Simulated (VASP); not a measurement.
A run of VASP 6.6.1 is set up as follows.

POSCAR

```
MgI2
1.0
    4.0860463750      0.0000000000      0.0000000000
   -2.0430231875      3.5386199618      0.0000000000
    0.0000000000      0.0000000000     30.9076676032
Mg I
1 2
Direct
    0.3333333333      0.6666666667      0.2911898793
    0.6666666667      0.3333333333      0.3507496087
    0.6666666667      0.3333333333      0.2316301499
```

File INCAR.step1:

```
PREC = Accurate
ENCUT = 520
ISMEAR = -1
SIGMA = 0.02
LREAL = False
LASPH = True
NELM = 80
LDIPOL = True
IDIPOL = 3
DIPOL = 0.5 0.5 0.291
NBANDS = 15
GGA = PE
ALGO = Normal
EDIFF = 1E-4
LWAVE = True
LCHARG = False
```

INCAR.step2

```
PREC = Accurate
ENCUT = 520
EDIFF = 1E-6
ISMEAR = -1
SIGMA = 0.02
LREAL = False
LASPH = True
NELM = 80
ALGO = Normal
ISIF = 2
LWAVE = False
LCHARG = False
LDIPOL = True
IDIPOL = 3
DIPOL = 0.5 0.5 0.291
METAGGA = R2SCAN
LMIXTAU = True
NBANDS = 15
ISTART = 1
```

KPOINTS

```
Automatic mesh
0
Gamma
  6 6 1
```

Potentials or basis: VASP PAW PBE potentials, release 64 (Mg, I).

Launch:

```console
$ cat potpaw_PBE.64/Mg/POTCAR potpaw_PBE.64/I/POTCAR > POTCAR
$ cp INCAR.step1 INCAR
$ mpirun -np 1 vasp_std > vasp.out
$ cp INCAR.step2 INCAR
$ mpirun -np 1 vasp_std > vasp.out
```

Problem. What does it give for the band gap on the k mesh?

Solution. 3.53 eV (least direct gap 3.76 eV).

Problem. Predict the largest force.

Solution. 0.017 eV/Å.

Forces in eV/Å, atoms in the order of the input:
```
Mg   0.000  0.000  0.000
I    0.000  0.000 -0.017
I    0.000  0.000  0.017
```

Caveat: the PAW data sets were made with another functional, which shifts forces and pressure a little; spin-orbit coupling is left out, which moves the levels of the heavy elements.

Timing: the r2SCAN single point behind this (3 atoms in its input) took 7.7 min on one MPI rank of virtual AMD Turin. The host was shared, so the time is rough.
